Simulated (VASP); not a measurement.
# Hf (P6/mmm) in VASP: a series of runs

The runs below take Hf through single point, with r2SCAN, PBEsol.

Program: VASP 6.6.1. These are calculated values, not measurements. Logs are shortened: lines on timing, memory, paths and dates and some standing lists are left out, and cuts for length are marked.

## (1) The cell of the first run

Symmetry: P6/mmm, No. 191, hexagonal system. Conventional cell: a = 5.060 Å, b = 5.060 Å, c = 3.147 Å, α = 90.00°, β = 90.00°, γ = 120.00°. Hf (site symmetry 6/mmm) has 14 Hf at 3.15 to 3.32 Å within 4.1 Å. Within 3.8 Å of Hf (site symmetry -6m2) lie 11 Hf at 2.92 to 3.32 Å.

This isn't the form of Hf at room conditions, which is hcp.

## (2) Single point, r2SCAN

Contents of POSCAR:

```
Hf
1.0
    5.0596548321      0.0000000000      0.0000000000
   -2.5298274161      4.3817896190      0.0000000000
    0.0000000000      0.0000000000      3.1467619751
Hf
3
Direct
    0.0000000000      0.0000000000      0.0000000000
    0.3333333333      0.6666666667      0.5000000000
    0.6666666667      0.3333333333      0.5000000000
```

Contents of INCAR.step1:

```
  PREC = Accurate
  ENCUT = 520
  ISMEAR = -1
  SIGMA = 0.05
  LREAL = False
  LASPH = True
  NELM = 60
  NBANDS = 22
  GGA = PE
  ALGO = Normal
  EDIFF = 1E-4
  LWAVE = True
  LCHARG = False
```

Contents of INCAR.step2:

```
  PREC = Accurate
  ENCUT = 520
  EDIFF = 1E-6
  ISMEAR = -1
  SIGMA = 0.05
  LREAL = False
  LASPH = True
  NELM = 60
  ALGO = Normal
  ISIF = 2
  LWAVE = False
  LCHARG = False
  METAGGA = R2SCAN
  LMIXTAU = True
  NBANDS = 22
  ISTART = 1
```

Contents of KPOINTS:

```
regular mesh
0
Gamma
  6 6 9
```

Potentials or basis: VASP PAW PBE potentials, release 64 (Hf_pv).

Command:

```console
> cat potpaw_PBE.64/Hf_pv/POTCAR > POTCAR
> cp INCAR.step1 INCAR
> mpirun -np 1 vasp_std > vasp.out
> cp INCAR.step2 INCAR
> mpirun -np 1 vasp_std > vasp.out
```

OUTCAR:

```text
PREC = Accurate
   ENCUT = 520
   EDIFF = 1E-6
   ISMEAR = -1
   LREAL = False
   LASPH = True
   NELM = 60
   ISIF = 2
   METAGGA = R2SCAN
   ISTART = 1

 ion  position               nearest neighbor table
   1  0.000  0.000  0.000-   2 3.32   3 3.32   2 3.32   3 3.32   3 3.32   3 3.32   2 3.32   2 3.32
                             3 3.32   3 3.32   2 3.32   2 3.32
   2  0.333  0.667  0.500-   3 2.92   3 2.92   3 2.92   1 3.32   1 3.32   1 3.32   1 3.32   1 3.32
                             1 3.32
   3  0.667  0.333  0.500-   2 2.92   2 2.92   2 2.92   1 3.32   1 3.32   1 3.32   1 3.32   1 3.32
                             1 3.32

  LATTYP: Found a hexagonal cell.
 ALAT       =     5.0596548321
 C/A-ratio  =     0.6219321435

  Lattice vectors:

 A1 = (   5.0596548321,   0.0000000000,   0.0000000000)
 A2 = (  -2.5298274161,   4.3817896190,   0.0000000000)
 A3 = (   0.0000000000,   0.0000000000,   3.1467619751)

Analysis of symmetry for initial positions (statically):
=====================================================================
 Subroutine PRICEL returns:
 Original cell was already a primitive cell.

 Routine SETGRP: Setting up the symmetry group for a
 hexagonal supercell.

 Subroutine GETGRP returns: Found 24 space group operations
 (whereof 24 operations were pure point group operations)
 out of a pool of 24 trial point group operations.

The static configuration has the point symmetry D_6h.

Analysis of symmetry for dynamics (positions and initial velocities):
=====================================================================
 Subroutine PRICEL returns:
 Original cell was already a primitive cell.

 Routine SETGRP: Setting up the symmetry group for a
 hexagonal supercell.

 Subroutine GETGRP returns: Found 24 space group operations
 (whereof 24 operations were pure point group operations)
 out of a pool of 24 trial point group operations.

The dynamic configuration has the point symmetry D_6h.

 Subroutine INISYM returns: Found 24 space group operations
 (whereof 24 operations are pure point group operations),
 and found     1 'primitive' translations

----------------------------------------------------------------------------------------

                                     Primitive cell

  volume of cell :      69.7648

  direct lattice vectors                    reciprocal lattice vectors
     5.059654832  0.000000000  0.000000000     0.197641941  0.114108628  0.000000000
    -2.529827416  4.381789619  0.000000000     0.000000000  0.228217255  0.000000000
     0.000000000  0.000000000  3.146761975     0.000000000  0.000000000  0.317786985

  length of vectors
     5.059654832  5.059654832  3.146761975     0.228217255  0.228217255  0.317786985

  position of ions in fractional coordinates (direct lattice)
     0.000000000  0.000000000  0.000000000
     0.333333333  0.666666667  0.500000000
     0.666666667  0.333333333  0.500000000

  ion indices of the primitive-cell ions
   primitive index   ion index
                 1           1
                 2           2
                 3           3

----------------------------------------------------------------------------------------

 KPOINTS: regular mesh

Automatic generation of k-mesh.
 Grid dimensions read from file:
 generate k-points for:    6    6    9

 Generating k-lattice:

  Cartesian coordinates                     Fractional coordinates (reciprocal lattice)
     0.032940323  0.019018105  0.000000000     0.166666667  0.000000000  0.000000000
     0.000000000  0.038036209  0.000000000     0.000000000  0.166666667  0.000000000
     0.000000000  0.000000000  0.035309665     0.000000000  0.000000000  0.111111111

  Length of vectors
     0.038036209  0.038036209  0.035309665

  Shift w.r.t. Gamma in fractional coordinates (k-lattice)
     0.000000000  0.000000000  0.000000000

 Subroutine IBZKPT returns following result:
 ===========================================

 Found     35 irreducible k-points:

 Following reciprocal coordinates:
            Coordinates               Weight
  0.000000  0.000000  0.000000      1.000000
  0.166667  0.000000  0.000000      6.000000
  0.333333  0.000000  0.000000      6.000000
  0.500000  0.000000  0.000000      3.000000
  0.166667  0.166667  0.000000      6.000000
  0.333333  0.166667  0.000000     12.000000
[... 16 lines left out ...]
  0.166667  0.000000  0.333333     12.000000
  0.333333  0.000000  0.333333     12.000000
 [... further k-points ...]
   k-points           NKPTS =     35   k-points in BZ     NKDIM =     35   number of bands    NBANDS=     22
   number of dos      NEDOS =    301   number of ions     NIONS =      3
   total plane-waves  NPLWV =  38400
   dimension x,y,z NGX =    40 NGY =   40 NGZ =   24
   dimension x,y,z NGXF=    80 NGYF=   80 NGZF=   48
   ions per type =               3
   NGX,Y,Z   is equivalent  to a cutoff of  13.14, 13.14, 12.68 a.u.
   NGXF,Y,Z  is equivalent  to a cutoff of  26.29, 26.29, 25.36 a.u.
 SYSTEM =  unknown system
   PREC   = accura    normal or accurate (medium, high low for compatibility)
   ISTART =      1    job   : 0-new  1-cont  2-samecut
   ICHARG =      0    charge: 1-file 2-atom 10-const
   ISPIN  =      1    spin polarized calculation?
   LNONCOLLINEAR =      F non collinear calculations
   LSORBIT =      F    spin-orbit coupling
   LASPH  =      T    aspherical Exc in radial PAW
   ENCUT  =  520.0 eV  38.22 Ry    6.18 a.u.   9.41  9.41  5.85*2*pi/ulx,y,z
   NELM   =     60;   NELMIN=  2; NELMDL=  0     # of ELM steps
   EDIFF  = 0.1E-05   stopping-criterion for ELM
   LREAL  =      F    real-space projection
   EDIFFG = 0.1E-04   stopping-criterion for IOM
   NSW    =      0    number of steps for IOM
   IBRION =     -1    ionic relax: 0-MD 1-quasi-New 2-CG
   NFREE  =      0    steps in history (QN), initial steepest desc. (CG)
   ISIF   =      2    stress and relaxation
   ISYM   =      2    0-nonsym 1-usesym 2-fastsym
   POTIM  = 0.5000    time-step for ionic-motion
   TEBEG  =    0.0;   TEEND  =   0.0 temperature during run
   PSTRESS=    0.0 pullay stress
   NELECT =      30.0000    total number of electrons
   NUPDOWN=      -1.0000    fix difference up-down
   EMIN   =  10.00;   EMAX   =-10.00  energy-range for DOS
   EFERMI =   0.00;   METHOD = LEGACY
   ISMEAR =    -1;   SIGMA  =   0.05  broadening in eV -4-tet -1-fermi 0-gaus
   EFERMI_NEDOS =   21; number of points for ismear=-14 and -15
   IALGO  =     38    algorithm
   IMIX   =      4    mixing-type and parameters
     AMIX     =   0.40;   BMIX     =  1.00
     AMIX_MAG =   1.60;   BMIX_MAG =  1.00
  volume/ion in A,a.u.               =      23.25       156.93
  Fermi-wavevector in a.u.,A,eV,Ry     =   1.235672  2.335081 20.774530  1.526885
  Thomas-Fermi vector in A             =   2.370312
   LORBIT       =      0    0 simple, 1 ext, 2 COOP (PROOUT), +10 PAW based schemes
   METAGGA = R2SCAN    functional components
   LHFCALC =     F    Hartree Fock is set to
   AEXX    =    0.0000 exact exchange contribution
   IVDW    =     0    specifies the selected vdW correction
   LEPSILON=     F    determine dielectric tensor
   LRPA    =     F    only Hartree local field effects (RPA)
 non-spin polarized calculation
  energy-cutoff  :      520.00
  volume of cell :       69.76
 maximum number of plane-waves:      1897
 NGX is ok and might be reduce to    40

 number of electron      29.9999998 magnetization

 Free energy of the ion-electron system (eV)
  ---------------------------------------------------
  ext. energy  EPLUGINS =         0.00000000
  ---------------------------------------------------
  free energy    TOTEN  =      -135.28306221 eV

  energy without entropy =     -135.26095958  energy(sigma->0) =     -135.27201090

 E-fermi :   4.3675     XC(G=0): -11.9649

 val. band max:        4.3441133880   @ k =   0.3333   0.3333   0.1111
 cond. band min:       4.3689170073   @ k =   0.3333   0.3333   0.2222
 fundamental gap:      0.0248036194
 Fermi energy:         4.3675059288

 k-point     1 :       0.0000    0.0000    0.0000
  band No.  band energies     occupation
      1     -27.5929      2.00000
      2     -27.5929      2.00000
      3     -27.5425      2.00000
      4     -27.5425      2.00000
      5     -27.2446      2.00000
      6     -27.0358      2.00000
[... 14 lines left out ...]
     21       7.3826      0.00000
     22       7.4272      0.00000

 k-point     2 :       0.1667    0.0000    0.0000
  band No.  band energies     occupation
      1     -27.6820      2.00000
      2     -27.6516      2.00000
      3     -27.4509      2.00000
      4     -27.4297      2.00000
      5     -27.2353      2.00000
      6     -27.0377      2.00000
[... 14 lines left out ...]
     21       6.9701      0.00000
     22       8.2656      0.00000

 k-point     3 :       0.3333    0.0000    0.0000
  band No.  band energies     occupation
      1     -27.7612      2.00000
      2     -27.6301      2.00000
      3     -27.3666      2.00000
      4     -27.3570      2.00000
      5     -27.2153      2.00000
      6     -27.0549      2.00000
[... 14 lines left out ...]
     21       7.8308      0.00000
     22       8.6340      0.00000

 k-point     4 :       0.5000    0.0000    0.0000
  band No.  band energies     occupation
      1     -27.7901      2.00000
      2     -27.5639      2.00000
      3     -27.4068      2.00000
      4     -27.3350      2.00000
      5     -27.2046      2.00000
      6     -27.0750      2.00000
[... 14 lines left out ...]
     21       7.5342      0.00000
     22       8.8159      0.00000

 k-point     5 :       0.1667    0.1667    0.0000
  band No.  band energies     occupation
      1     -27.7057      2.00000
      2     -27.6874      2.00000
      3     -27.4134      2.00000
      4     -27.3264      2.00000
      5     -27.2206      2.00000
      6     -27.0418      2.00000
[... 14 lines left out ...]
     21       7.5420      0.00000
     22       8.9469      0.00000

 k-point     6 :       0.3333    0.1667    0.0000
  band No.  band energies     occupation
      1     -27.7390      2.00000
      2     -27.6197      2.00000
      3     -27.4694      2.00000
      4     -27.2533      2.00000
      5     -27.2053      2.00000
      6     -27.1039      2.00000
[... 14 lines left out ...]
     21       7.7604      0.00000
     22       8.4663      0.00000

 k-point     7 :       0.3333    0.3333    0.0000
  band No.  band energies     occupation
      1     -27.6231      2.00000
      2     -27.6231      2.00000
      3     -27.6225      2.00000
      4     -27.2008      2.00000
      5     -27.1655      2.00000
      6     -27.1655      2.00000
[... 324 lines left out ...]
      6     -27.1917      2.00000
[... 14 lines left out ...]
     21       8.0184      0.00000
     22       8.2057      0.00000

 k-point    21 :       0.3333    0.3333    0.2222
  band No.  band energies     occupation
      1     -27.6527      2.00000
      2     -27.5900      2.00000
      3     -27.5900      2.00000
      4     -27.3294      2.00000
      5     -27.2064      2.00000
      6     -27.2064      2.00000
[... 14 lines left out ...]
     21       8.1897      0.00000
     22       8.9881      0.00000

 k-point    22 :       0.0000    0.0000    0.3333
  band No.  band energies     occupation
      1     -27.5509      2.00000
      2     -27.5140      2.00000
      3     -27.5140      2.00000
      4     -27.4979      2.00000
      5     -27.4979      2.00000
      6     -27.4266      2.00000
[... 14 lines left out ...]
     21       8.4711      0.00000
     22       9.0601      0.00000

 k-point    23 :       0.1667    0.0000    0.3333
  band No.  band energies     occupation
      1     -27.5980      2.00000
      2     -27.5699      2.00000
      3     -27.5282      2.00000
      4     -27.4588      2.00000
      5     -27.4510      2.00000
      6     -27.3702      2.00000
[... 14 lines left out ...]
     21       8.3923      0.00000
     22       9.0881      0.00000

 k-point    24 :       0.3333    0.0000    0.3333
  band No.  band energies     occupation
      1     -27.6353      2.00000
      2     -27.6205      2.00000
      3     -27.5688      2.00000
      4     -27.4179      2.00000
      5     -27.3769      2.00000
      6     -27.3104      2.00000
[... 14 lines left out ...]
     21       8.0825      0.00000
     22       8.8862      0.00000

 [... further k-points ...]

------------------------ aborting loop because EDIFF is reached ----------------------------------------

  FORCE on cell =-STRESS in cart. coord.  units (eV):
  Direction    XX          YY          ZZ          XY          YZ          ZX
  --------------------------------------------------------------------------------------
  -------------------------------------------------------------------------------------
  Total       -2.4956012     -2.4956012     -2.7085629      0.0000000      0.0000000      0.0000000
  in kB      -57.3125150    -57.3125150    -62.2032669      0.0000000      0.0000000      0.0000000
  external PRESSURE =     -58.9427656 kB  Pullay stress =       0.0000000 kB

 VOLUME and BASIS-vectors are now :
 -----------------------------------------------------------------------------
  energy-cutoff  :      520.00
  volume of cell :       69.76
      direct lattice vectors                 reciprocal lattice vectors
     5.059654832  0.000000000  0.000000000     0.197641941  0.114108628  0.000000000
    -2.529827416  4.381789619  0.000000000     0.000000000  0.228217255  0.000000000
     0.000000000  0.000000000  3.146761975     0.000000000  0.000000000  0.317786985

 POSITION                                       TOTAL-FORCE (eV/Angst)
 -----------------------------------------------------------------------------------
      0.00000      0.00000      0.00000        -0.000000      0.000000      0.000000
     -0.00000      2.92119      1.57338         0.000000      0.000000      0.000000
      2.52983      1.46060      1.57338        -0.000000     -0.000000      0.000000
 -----------------------------------------------------------------------------------
    total drift:                                0.000000     -0.000000      0.000000

  FREE ENERGIE OF THE ION-ELECTRON SYSTEM (eV)
  ---------------------------------------------------
  free  energy   TOTEN  =      -135.2830622148 eV

  energy  without entropy=     -135.2609595810  energy(sigma->0) =     -135.27201090
```

Wall time 2.6 min (1 thread of Intel Xeon Platinum 8259CL at 2.50GHz (Skylake/Cascade Lake), shared host); peak memory 0.21 GiB.

What came out:

| Quantity | Value |
| --- | --- |
| Free energy | -135.2831 eV |
| Pressure | -5.9 GPa |
| Band gap on the k mesh | zero (bands 15 and 16 overlap by 0.82 eV) |

Caveat: the cell stands under tension; the PAW data sets were made with another functional, which shifts forces and pressure a little; spin-orbit coupling is left out, which moves the levels of the heavy elements.

## (3) Single point, PBEsol, non-collinear spin, zero start, spin-orbit coupling

This run uses another cell than the first one, of 21.94 Å³/atom.

Contents of INCAR:

```
SYSTEM = Hf
  PREC = Accurate
  ENCUT = 520
  EDIFF = 1E-7
  ISMEAR = -1
  SIGMA = 0.05
  LREAL = .FALSE.
  LASPH = .TRUE.
  NELM = 150
  ALGO = Fast
  ISIF = 2
  LWAVE = .FALSE.
  LCHARG = .FALSE.
  MAGMOM = 0 0 0 0 0 0 0 0 0
  LORBIT = 11
  LSORBIT = .TRUE.
  GGA_COMPAT = .FALSE.
  LORBMOM = .TRUE.
  LMAXMIX = 4
  GGA = PS
  NBANDS = 43
```

Contents of KPOINTS:

```
regular mesh
0
G
  6 6 9
  0 0 0
```

Contents of POSCAR:

```
Hf
1.0
    4.9623295440      0.0000000000      0.0000000000
   -2.4811647720      4.2975034470      0.0000000000
    0.0000000000      0.0000000000      3.0862322500
Hf
3
Direct
    0.0000000000      0.0000000000      0.0000000000
    0.3333333333      0.6666666667      0.5000000000
    0.6666666667      0.3333333333      0.5000000000
```

Potentials or basis: VASP PAW PBE potentials, release 64 (Hf_pv).

Command:

```console
> cat potpaw_PBE.64/Hf_pv/POTCAR > POTCAR
> mpirun -np 1 vasp_ncl > vasp.out
```

It took 4.2 min on 1 thread of Intel Xeon Platinum 8259CL at 2.50GHz (Skylake/Cascade Lake), shared host; peak memory 0.41 GiB.

Results (log left out):

| Item | Value |
| --- | --- |
| Free energy | -33.4593 eV |
| Pressure | -3.4 GPa |
| Net moment | 0.00 μB per cell |
| Valence electrons inside the program's atomic spheres | Hf 8.33, 8.49 (each value once) |

Stress tensor (GPa, compression positive):
```
-3.64  0.00  0.00
 0.00 -3.64  0.00
 0.00  0.00 -2.85
```

Moments on the atoms (μB; x, y, z):
```
Hf  0.00 0.00 0.00
Hf  0.00 0.00 0.00
Hf  0.00 0.00 0.00
```

Caveat: the cell stands under tension; the PAW data sets were made with another functional, which shifts forces and pressure a little.

The gap in the log of VASP goes by the Fermi energy; the results here count the filled bands.